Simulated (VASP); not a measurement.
Ga3Sb:

```
Ga Sb
1.0
    -2.15880    2.15880    4.76048
     2.15880   -2.15880    4.76048
     2.15880    2.15880   -4.76048
Ga Sb
3 1
Cartesian
  0.0000 2.1588 2.3802
  2.1588 0.0000 2.3802
  0.0000 0.0000 4.7605
  0.0000 0.0000 0.0000
```

Base run:

- Program: VASP 6.6.1
- Functional: PBEsol
- Potentials or basis: VASP PAW PBE potentials, release 64 (Ga_d, Sb)
- Cutoff: 520 eV
- k mesh: 10 × 10 × 10
- Occupations: gaussian, width 0.1 eV
- Spin: no spin polarisation

Its results: band gap on the k mesh zero (bands 22 and 23 overlap by 4.18 eV); pressure -3.4 GPa.

Question: The run is repeated on the same cell with these changes: k mesh from 10 × 10 × 10 to 2 × 2 × 2. What comes out?

Answer: Band gap on the k mesh zero (bands 22 and 23 overlap by 2.39 eV); pressure 2.8 GPa.

Caveats: some runs use coarse meshes; the PAW data sets were made with another functional, which shifts forces and pressure a little; spin-orbit coupling is left out, which moves the levels of the heavy elements; the cell stands under tension (at least some runs).

Timing: of two timed runs behind this (PBEsol single point; inputs of 4 atoms), the shorter took 36 s of wall time and the longer 7.4 min, on one MPI rank of Intel Xeon Platinum 8259CL (Skylake/Cascade Lake). Launch command: `mpirun -np 1 vasp_std > vasp.out`. The hosts were shared, so the times are rough.
